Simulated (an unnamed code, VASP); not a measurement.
## AlGa3N4: VASP beside the unnamed code

```
Al Ga N
1.0
     0.00000   -4.46534    0.00000
     0.00000    0.00000   -4.46534
    14.93069    0.00000    0.00000
Al Ga N
2 6 8
Direct
  0.00000 0.00000 0.48680
  0.00000 0.00000 0.18773
  0.50000 0.00000 0.03819
  0.50000 0.00000 0.33726
  0.00000 0.50000 0.03819
  0.00000 0.50000 0.33726
  0.50000 0.50000 0.48680
  0.50000 0.50000 0.18773
  0.24465 0.75535 0.11456
  0.24465 0.75535 0.41363
  0.75535 0.24465 0.11456
  0.75535 0.24465 0.41363
  0.24465 0.24465 0.55997
  0.24465 0.24465 0.26089
  0.75535 0.75535 0.55997
  0.75535 0.75535 0.26089
```

Alike in both runs: task single point; functional r2SCAN; k mesh 5 × 5 × 3; occupations gaussian, width 0.05 eV; no spin polarisation.

```csv
,VASP,unnamed code
version,VASP 6.6.1,unnamed code
potentials or method,"VASP PAW PBE potentials, release 64 (Al, Ga_d, N)","scalar-relativistic, plane waves, PAW"
plane-wave cutoff (eV),520,500
valence electrons in the cell,124,124
```

VASP gave:

```
gap on the k mesh at the Fermi level (eV) : 0.05
least direct gap on the mesh (eV)         : 0.13
rms of the force components (eV/Å)        : 0.591
```

Task: Which values does the unnamed code return?

Result: gap on the k mesh at the Fermi level (eV): 0.05; least direct gap on the mesh (eV): 0.13; rms of the force components (eV/Å): 0.588.

VASP's potentials were made for PBE, not for r2SCAN. Atom by atom the forces differ by 0.038 eV/Å (rms over components).

Run times:

|  | VASP | unnamed code |
| --- | --- | --- |
| wall time | not given | 53 s |
| run on | 1 core | 2 threads |
| processor | AMD EPYC 9R45 (Zen 5) | Intel Xeon Platinum 8259CL (Skylake/Cascade Lake) |
| launch command | `mpirun -np 1 vasp_std > vasp.out` | `dft run input.yaml --threads 2 --pin off --max-ram 5120MiB --backend cpu --events-out ev --progress --plain --runs-dir out` |

Each time is that of a single run on a shared host, so it is rough. A time includes anything else that the run computed. The unnamed code was a development build. These times show the scale of the cost.
